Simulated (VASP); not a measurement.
# Ge4Pd (P6/mmm) in VASP: single point with PBE

Aim: the single point of Ge4Pd with PBE.

Program: VASP 6.6.1. These are calculated values, not measurements. Logs are shortened: lines on timing, memory, paths and dates and some standing lists are left out, and cuts for length are marked.

**1. The cell of the first run**

It takes space group P6/mmm (No. 191, hexagonal). Conventional cell: a = 4.614 Å, b = 4.614 Å, c = 5.439 Å, α = 90.00°, β = 90.00°, γ = 120.00°. Within 3.5 Å of Ge (site symmetry -6m2) lie 5 Ge at 2.66 to 2.72 Å and 3 Pd at 2.66 Å. Ge (site symmetry -6m2) has 5 Ge at 2.66 to 2.72 Å within 3.5 Å. Within 3.5 Å of Pd (site symmetry 6/mmm) lie 6 Ge at 2.66 Å.

**2. Single point, PBE**

The input, POSCAR:

```
Ge4Pd
1.0
    4.6141923661      0.0000000000      0.0000000000
   -2.3070961831      3.9960078069      0.0000000000
    0.0000000000      0.0000000000      5.4386645966
Ge Pd
4 1
Direct
    0.3333333333      0.6666666667      0.5000000000
    0.6666666667      0.3333333333      0.5000000000
    0.3333333333      0.6666666667      0.0000000000
    0.6666666667      0.3333333333      0.0000000000
    0.0000000000      0.0000000000      0.5000000000
```

The input, INCAR.step1:

```
PREC = Accurate ; ENCUT = 520
EDIFF = 1E-6 ; ISMEAR = 0
SIGMA = 0.1 ; LREAL = False
LASPH = True ; NELM = 100
ALGO = Normal ; ISIF = 2
LWAVE = False ; LCHARG = True
LMAXMIX = 4 ; GGA = PE
NBANDS = 41
```

The input, KPOINTS.step1:

```
regular mesh
0
Gamma
  12 12 8
```

The input, INCAR.step2:

```
PREC = Accurate ; ENCUT = 520
EDIFF = 1E-6 ; ISMEAR = -5
SIGMA = 0.1 ; LREAL = False
LASPH = True ; NELM = 100
ALGO = Normal ; ISIF = 2
LWAVE = False ; LCHARG = False
LMAXMIX = 4 ; GGA = PE
LORBIT = 11 ; NEDOS = 2001
ICHARG = 11
```

The input, KPOINTS.step2:

```
regular mesh
0
Gamma
  18 18 12
```

Potentials or basis: VASP PAW PBE potentials, release 64 (Ge_d, Pd).

On the command line:

```console
$ cat potpaw_PBE.64/Ge_d/POTCAR potpaw_PBE.64/Pd/POTCAR > POTCAR
$ cp INCAR.step1 INCAR
$ cp KPOINTS.step1 KPOINTS
$ mpirun -np 1 vasp_std > vasp.out
$ cp INCAR.step2 INCAR
$ cp KPOINTS.step2 KPOINTS
$ mpirun -np 1 vasp_std > vasp.out
```

OUTCAR:

```text
PREC = Accurate
   ENCUT = 520
   EDIFF = 1E-6
   ISMEAR = -5
   LREAL = False
   LASPH = True
   NELM = 100
   ISIF = 2
   GGA = PE
   LORBIT = 11
   ICHARG = 11

 ion  position               nearest neighbor table
   1  0.333  0.667  0.500-   2 2.66   2 2.66   5 2.66   5 2.66   5 2.66   2 2.66   3 2.72   3 2.72

   2  0.667  0.333  0.500-   1 2.66   1 2.66   5 2.66   5 2.66   5 2.66   1 2.66   4 2.72   4 2.72

   3  0.333  0.667  0.000-   4 2.66   4 2.66   4 2.66   1 2.72   1 2.72
   4  0.667  0.333  0.000-   3 2.66   3 2.66   3 2.66   2 2.72   2 2.72
   5  0.000  0.000  0.500-   1 2.66   2 2.66   1 2.66   2 2.66   2 2.66   1 2.66

  LATTYP: Found a hexagonal cell.
 ALAT       =     4.6141923661
 C/A-ratio  =     1.1786818071

  Lattice vectors:

 A1 = (   4.6141923661,   0.0000000000,   0.0000000000)
 A2 = (  -2.3070961831,   3.9960078069,   0.0000000000)
 A3 = (   0.0000000000,   0.0000000000,   5.4386645966)

Analysis of symmetry for initial positions (statically):
=====================================================================
 Subroutine PRICEL returns:
 Original cell was already a primitive cell.

 Routine SETGRP: Setting up the symmetry group for a
 hexagonal supercell.

 Subroutine GETGRP returns: Found 24 space group operations
 (whereof 24 operations were pure point group operations)
 out of a pool of 24 trial point group operations.

The static configuration has the point symmetry D_6h.

Analysis of symmetry for dynamics (positions and initial velocities):
=====================================================================
 Subroutine PRICEL returns:
 Original cell was already a primitive cell.

 Routine SETGRP: Setting up the symmetry group for a
 hexagonal supercell.

 Subroutine GETGRP returns: Found 24 space group operations
 (whereof 24 operations were pure point group operations)
 out of a pool of 24 trial point group operations.

The dynamic configuration has the point symmetry D_6h.

 Subroutine INISYM returns: Found 24 space group operations
 (whereof 24 operations are pure point group operations),
 and found     1 'primitive' translations

----------------------------------------------------------------------------------------

                                     Primitive cell

  volume of cell :     100.2800

  direct lattice vectors                    reciprocal lattice vectors
     4.614192366  0.000000000  0.000000000     0.216722651  0.125124881  0.000000000
    -2.307096183  3.996007807  0.000000000     0.000000000  0.250249761  0.000000000
     0.000000000  0.000000000  5.438664597     0.000000000  0.000000000  0.183868665

  length of vectors
     4.614192366  4.614192366  5.438664597     0.250249761  0.250249761  0.183868665

  position of ions in fractional coordinates (direct lattice)
     0.333333333  0.666666667  0.500000000
     0.666666667  0.333333333  0.500000000
     0.333333333  0.666666667  0.000000000
     0.666666667  0.333333333  0.000000000
     0.000000000  0.000000000  0.500000000

  ion indices of the primitive-cell ions
   primitive index   ion index
                 1           1
                 2           2
                 3           3
                 4           4
                 5           5

----------------------------------------------------------------------------------------

 KPOINTS: regular mesh

Automatic generation of k-mesh.
 Grid dimensions read from file:
 generate k-points for:   18   18   12

 Generating k-lattice:

  Cartesian coordinates                     Fractional coordinates (reciprocal lattice)
     0.012040147  0.006951382  0.000000000     0.055555556 -0.000000000  0.000000000
     0.000000000  0.013902765  0.000000000     0.000000000  0.055555556  0.000000000
     0.000000000  0.000000000  0.015322389     0.000000000  0.000000000  0.083333333

  Length of vectors
     0.013902765  0.013902765  0.015322389

  Shift w.r.t. Gamma in fractional coordinates (k-lattice)
     0.000000000  0.000000000  0.000000000

 TETIRR: Found   3954 inequivalent tetrahedra from    23328

 Subroutine IBZKPT returns following result:
 ===========================================

 Found    259 irreducible k-points:

 Following reciprocal coordinates:
            Coordinates               Weight
  0.000000  0.000000  0.000000      1.000000
  0.055556  0.000000  0.000000      6.000000
  0.111111  0.000000  0.000000      6.000000
  0.166667  0.000000  0.000000      6.000000
  0.222222  0.000000  0.000000      6.000000
  0.277778  0.000000  0.000000      6.000000
[... 16 lines left out ...]
  0.333333  0.111111  0.000000     12.000000
  0.388889  0.111111  0.000000     12.000000
 [... further k-points ...]
   k-points           NKPTS =    259   k-points in BZ     NKDIM =    259   number of bands    NBANDS=     39
   number of dos      NEDOS =   2001   number of ions     NIONS =      5
   total plane-waves  NPLWV =  51840
   dimension x,y,z NGX =    36 NGY =   36 NGZ =   40
   dimension x,y,z NGXF=    72 NGYF=   72 NGZF=   80
   ions per type =               4   1
   NGX,Y,Z   is equivalent  to a cutoff of  12.97, 12.97, 12.23 a.u.
   NGXF,Y,Z  is equivalent  to a cutoff of  25.94, 25.94, 24.45 a.u.
 SYSTEM =  unknown system
   PREC   = accura    normal or accurate (medium, high low for compatibility)
   ISTART =      0    job   : 0-new  1-cont  2-samecut
   ICHARG =     11    charge: 1-file 2-atom 10-const
   ISPIN  =      1    spin polarized calculation?
   LNONCOLLINEAR =      F non collinear calculations
   LSORBIT =      F    spin-orbit coupling
   LASPH  =      T    aspherical Exc in radial PAW
   ENCUT  =  520.0 eV  38.22 Ry    6.18 a.u.   8.58  8.58 10.11*2*pi/ulx,y,z
   NELM   =    100;   NELMIN=  2; NELMDL=  0     # of ELM steps
   EDIFF  = 0.1E-05   stopping-criterion for ELM
   LREAL  =      F    real-space projection
   EDIFFG = 0.1E-04   stopping-criterion for IOM
   NSW    =      0    number of steps for IOM
   IBRION =     -1    ionic relax: 0-MD 1-quasi-New 2-CG
   NFREE  =      0    steps in history (QN), initial steepest desc. (CG)
   ISIF   =      2    stress and relaxation
   ISYM   =      2    0-nonsym 1-usesym 2-fastsym
   POTIM  = 0.5000    time-step for ionic-motion
   TEBEG  =    0.0;   TEEND  =   0.0 temperature during run
   PSTRESS=    0.0 pullay stress
   NELECT =      66.0000    total number of electrons
   NUPDOWN=      -1.0000    fix difference up-down
   EMIN   =  10.00;   EMAX   =-10.00  energy-range for DOS
   EFERMI =   0.00;   METHOD = LEGACY
   ISMEAR =    -5;   SIGMA  =   0.10  broadening in eV -4-tet -1-fermi 0-gaus
   EFERMI_NEDOS =   21; number of points for ismear=-14 and -15
   IALGO  =     38    algorithm
   IMIX   =      4    mixing-type and parameters
     AMIX     =   0.40;   BMIX     =  1.00
     AMIX_MAG =   1.60;   BMIX_MAG =  1.00
  volume/ion in A,a.u.               =      20.06       135.34
  Fermi-wavevector in a.u.,A,eV,Ry     =   1.424026  2.691020 27.590591  2.027851
  Thomas-Fermi vector in A             =   2.544561
   LORBIT       =     11    0 simple, 1 ext, 2 COOP (PROOUT), +10 PAW based schemes
   GGA     = PE    functional components
   LHFCALC =     F    Hartree Fock is set to
   AEXX    =    0.0000 exact exchange contribution
   IVDW    =     0    specifies the selected vdW correction
   LEPSILON=     F    determine dielectric tensor
   LRPA    =     F    only Hartree local field effects (RPA)
 non-spin polarized calculation
 Fermi weights with tetrahedron method with Bloechl corrections
  energy-cutoff  :      520.00
  volume of cell :      100.28
 maximum number of plane-waves:      2732
 NGX is ok and might be reduce to    36

 number of electron      65.9999965 magnetization

 Free energy of the ion-electron system (eV)
  ---------------------------------------------------
  ext. energy  EPLUGINS =         0.00000000
  ---------------------------------------------------
  free energy    TOTEN  =       -22.63827419 eV

  energy without entropy =      -22.63827419  energy(sigma->0) =      -22.63827419

 E-fermi :   5.7729     XC(G=0): -10.8361

 val. band max:        5.7944212613   @ k =   0.1667   0.0556   0.0000
 cond. band min:       5.7452835275   @ k =   0.1111   0.0556   0.4167
 fundamental gap:     -0.0491377339
 Fermi energy:         5.7728879505

 k-point     1 :       0.0000    0.0000    0.0000
  band No.  band energies     occupation
      1     -18.7778      2.00000
      2     -18.6839      2.00000
      3     -18.6797      2.00000
      4     -18.6797      2.00000
      5     -18.6723      2.00000
      6     -18.6723      2.00000
[... 31 lines left out ...]
     38       9.5573      0.00000
     39      10.0101      0.00000

 k-point     2 :       0.0556    0.0000    0.0000
  band No.  band energies     occupation
      1     -18.7774      2.00000
      2     -18.6877      2.00000
      3     -18.6800      2.00000
      4     -18.6794      2.00000
      5     -18.6744      2.00000
      6     -18.6704      2.00000
[... 31 lines left out ...]
     38       9.7644      0.00000
     39      10.0996      0.00000

 k-point     3 :       0.1111    0.0000    0.0000
  band No.  band energies     occupation
      1     -18.7763      2.00000
      2     -18.6954      2.00000
      3     -18.6806      2.00000
      4     -18.6800      2.00000
      5     -18.6784      2.00000
      6     -18.6680      2.00000
[... 832 lines left out ...]
 k-point    23 :       0.3333    0.1111    0.0000
  band No.  band energies     occupation
      1     -18.7617      2.00000
      2     -18.7398      2.00000
      3     -18.7200      2.00000
      4     -18.6867      2.00000
      5     -18.6703      2.00000
      6     -18.6651      2.00000
[... 31 lines left out ...]
     38      11.3024      0.00000
     39      12.0483      0.00000

 k-point    24 :       0.3889    0.1111    0.0000
  band No.  band energies     occupation
      1     -18.7579      2.00000
      2     -18.7461      2.00000
      3     -18.7227      2.00000
      4     -18.6872      2.00000
      5     -18.6721      2.00000
      6     -18.6630      2.00000
[... 31 lines left out ...]
     38      11.7482      0.00000
     39      11.8750      0.00000

 [... further k-points ...]

------------------------ aborting loop because EDIFF is reached ----------------------------------------

  FORCE on cell =-STRESS in cart. coord.  units (eV):
  Direction    XX          YY          ZZ          XY          YZ          ZX
  --------------------------------------------------------------------------------------
  -------------------------------------------------------------------------------------
  Total        0.0521063      0.0521063      0.0303681     -0.0000000      0.0000000      0.0000000
  in kB        0.8325045      0.8325045      0.4851924     -0.0000000      0.0000000      0.0000000
  external PRESSURE =       0.7167338 kB  Pullay stress =       0.0000000 kB

 VOLUME and BASIS-vectors are now :
 -----------------------------------------------------------------------------
  energy-cutoff  :      520.00
  volume of cell :      100.28
      direct lattice vectors                 reciprocal lattice vectors
     4.614192366  0.000000000  0.000000000     0.216722651  0.125124881  0.000000000
    -2.307096183  3.996007807  0.000000000     0.000000000  0.250249761  0.000000000
     0.000000000  0.000000000  5.438664597     0.000000000  0.000000000  0.183868665

 POSITION                                       TOTAL-FORCE (eV/Angst)
 -----------------------------------------------------------------------------------
     -0.00000      2.66401      2.71933        -0.000000      0.000000      0.000000
      2.30710      1.33200      2.71933         0.000000      0.000000      0.000000
     -0.00000      2.66401      0.00000        -0.000000     -0.000000      0.000000
      2.30710      1.33200      0.00000         0.000000      0.000000     -0.000000
      0.00000      0.00000      2.71933        -0.000000      0.000000      0.000000
 -----------------------------------------------------------------------------------
    total drift:                               -0.000000      0.000000      0.000000

  FREE ENERGIE OF THE ION-ELECTRON SYSTEM (eV)
  ---------------------------------------------------
  free  energy   TOTEN  =       -22.6382741883 eV

  energy  without entropy=      -22.6382741883  energy(sigma->0) =      -22.63827419

 total charge

# of ion       s       p       d       tot
------------------------------------------
    1        1.188   1.073  10.049  12.310
    2        1.188   1.073  10.049  12.310
    3        1.209   1.003  10.009  12.221
    4        1.209   1.003  10.009  12.221
    5        0.440   0.365   8.629   9.434
--------------------------------------------------
tot          5.234   4.519  48.744  58.496
```

Wall time 6.9 min (1 thread of Intel Xeon 6975P-C (Granite Rapids), shared host); peak memory 0.83 GiB.

What came out:

- Valence electrons inside the program's atomic spheres: Ge 12.31, 12.22 (each value once); Pd 9.43

Levels at points of the mesh, in eV from the Fermi level:
```
           k point  band 30  band 31  band 32  band 33  band 34  band 35  band 36  band 37
(0.00, 0.00, 0.00)    -1.26    -1.13    -1.13     0.06     0.60     0.60     1.99     1.99
(0.50, 0.00, 0.00)    -2.24    -1.92    -1.10    -0.84    -0.80     2.39     4.14     4.24
(0.00, 0.00, 0.50)    -1.33    -1.33    -0.13     0.88     1.26     1.26     1.31     1.31
(0.50, 0.00, 0.50)    -1.80    -1.39    -0.56    -0.53     1.31     1.98     2.59     3.33
```
